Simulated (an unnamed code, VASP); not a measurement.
## One calculation of Ge, two programs

Contents of INCAR:

```
PREC     = Accurate       # precision mode
ENCUT    = 520            # plane-wave cutoff, eV
EDIFF    = 1E-7           # SCF threshold, eV
ISMEAR   = -1             # smearing method
SIGMA    = 0.05           # smearing width, eV
LREAL    = F              # projectors in reciprocal space
LASPH    = T              # aspherical terms in the spheres
NELM     = 60             # most SCF steps
ALGO     = Normal         # electronic algorithm
ISIF     = 2              # what is computed and relaxed
LWAVE    = F              # write WAVECAR
LCHARG   = T              # write CHGCAR
LELF     = T              # ELF
LVHAR    = T            
NBANDS   = 21             # bands
```

KPOINTS

```
Automatic mesh
0
Gamma
  3 3 3
```

File POSCAR:

```
Ge
1.0
    0.0000000000      2.8147752533      2.8147752533
    2.8147752533      0.0000000000      2.8147752533
    2.8147752533      2.8147752533      0.0000000000
Ge
2
Direct
    0.5000000000      0.5000000000      0.5000000000
    0.7500000000      0.7500000000      0.7500000000
```

Input for the unnamed code:

```yaml
crystal:
  lattice:
    - [0.0, 2.8147752533, 2.8147752533]
    - [2.8147752533, 0.0, 2.8147752533]
    - [2.8147752533, 2.8147752533, 0.0]
  atoms:
    - { symbol: Ge, position: [0.5, 0.5, 0.5] }
    - { symbol: Ge, position: [0.75, 0.75, 0.75] }
hamiltonian:
  xc: lda
  pseudopotentials:
    kind: paw
    paw:
      Ge: "pseudopotentials/Ge.paw"
basis:
  ecutwfc: 420
  fft_grid_basis: typed
kpoints:
  mp_grid: { grid: [3, 3, 3], shift: [0, 0, 0] }
magnetization:
  spin_polarized: false
scf:
  occupations: { method: fermi_dirac, width: 0.05 }
  lower_state_search: "off"
output:
  stress: true
```

Alike in both runs: task single point; functional LDA; k mesh 3 × 3 × 3; occupations fermi-dirac, width 0.05 eV; no spin polarisation.

|  | VASP | unnamed code |
| --- | --- | --- |
| version | VASP 6.6.1 | unnamed code |
| potentials or method | VASP PAW LDA potentials, release 64 (Ge_d), cutoff 520 eV | plane waves (420 eV) with PAW, scalar-relativistic |
| valence electrons in the cell | 28 | 28 |

VASP gave:

| Quantity | Value |
| --- | --- |
| pressure (GPa) | 2.4 |

Task: Which values does the unnamed code return?

Result: Pressure (GPa): 2.5.

LDA's correlation is that of Perdew and Zunger in VASP and of Perdew and Wang (1992) in the unnamed code.

The k mesh is coarse, so the values compare programs but aren't converged.

Time and hardware:

|  | unnamed code | VASP |
| --- | --- | --- |
| wall time | 0.36 s | not given |
| run on | 2 threads | 1 core |
| processor | Arm Neoverse V1 | Intel Xeon 8259CL |
| launch command | `dft run input.yaml --threads 2 --pin off --max-ram 5120MiB --backend cpu --events-out ev --progress --plain --runs-dir out` | `mpirun -np 1 vasp_std > vasp.out` |

Each time is that of a single run on a host shared with other jobs, which can slow it. A run may also have computed things that aren't shown. The unnamed code was a development build. These times show the scale of the cost.
